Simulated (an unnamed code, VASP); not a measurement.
**GaP in VASP and in the unnamed code**

INCAR

```
SYSTEM = GaP
PREC = Accurate ; ENCUT = 520
EDIFF = 1E-6 ; ISMEAR = 0
SIGMA = 0.05 ; LREAL = .False.
LASPH = .True. ; NELM = 80
ALGO = Normal ; ISIF = 2
LWAVE = .False. ; LCHARG = .True.
GGA = PE ; LELF = .True.
LVHAR = .True. ; NBANDS = 26
```

KPOINTS

```
Automatic mesh
0
Gamma
  9 9 9
  0 0 0
```

The input POSCAR:

```
GaP
1.0
    1.9686077406      1.1365762089      6.2651597546
   -1.9686077406      1.1365762089      6.2651597546
    0.0000000000     -2.2731524179      6.2651597546
Ga P
2 2
Direct
    0.4355841032      0.4355841032      0.4355841032
    0.5644158968      0.5644158968      0.5644158968
    0.0575077006      0.0575077006      0.0575077006
    0.9424922994      0.9424922994      0.9424922994
```

Input for the unnamed code:

```yaml
crystal:
  lattice:
    - [1.9686077406, 1.1365762089, 6.2651597546]
    - [-1.9686077406, 1.1365762089, 6.2651597546]
    - [0.0, -2.2731524179, 6.2651597546]
  atoms:
    - { symbol: Ga, position: [0.4355841032, 0.4355841032, 0.4355841032] }
    - { symbol: Ga, position: [0.5644158968, 0.5644158968, 0.5644158968] }
    - { symbol: P, position: [0.0575077006, 0.0575077006, 0.0575077006] }
    - { symbol: P, position: [0.9424922994, 0.9424922994, 0.9424922994] }
basis:
  ecutwfc: 420
kpoints:
  mp_grid: { grid: [9, 9, 9] }
hamiltonian:
  xc: pbe
  pseudopotentials: { kind: paw, paw: { folder: soft_1 } }
scf:
  occupations: { method: gaussian, width: 0.05 }
output:
  forces: true
  stress: true
  eigenvalues: true
```

Alike in both runs: task single point; functional PBE; k mesh 9 × 9 × 9; occupations gaussian, width 0.05 eV; no spin polarisation.

```csv
,VASP,unnamed code
version,VASP 6.6.1,unnamed code
potentials or method,"VASP PAW PBE potentials, release 64 (Ga_d, P)","scalar-relativistic, plane waves, PAW"
plane-wave cutoff (eV),520,420
valence electrons in the cell,36,36
```

The unnamed code gave:

* gap on the k mesh at the Fermi level (eV): 0.81
* least direct gap on the mesh (eV): 0.85
* pressure (GPa): 0.6
* traceless stress, the component that is largest in VASP (GPa): 5.24
* rms of the force components (eV/Å): 0.261

What did VASP give for the same quantities?

gap on the k mesh at the Fermi level (eV): 0.80; least direct gap on the mesh (eV): 0.84; pressure (GPa): 0.5; traceless stress, the component that is largest in VASP (GPa): 5.13; rms of the force components (eV/Å): 0.243.

Atom by atom the forces differ by 0.020 eV/Å (rms over components). The functional is the same, so the differences come from potentials, cutoffs and numerics.

Time and hardware:

- unnamed code: 11 s of wall time on 1 thread of an Intel Xeon Platinum 8259CL (Skylake/Cascade Lake), started by `dft run input.yaml --threads 1 --pin off --max-ram 2048MiB --backend cpu --events-out ev --progress --plain --runs-dir out`.

Each time is that of a single run on a host shared with other jobs, which can slow it. A time includes anything else that the run computed. The unnamed code was a development build. These times show the scale of the cost.
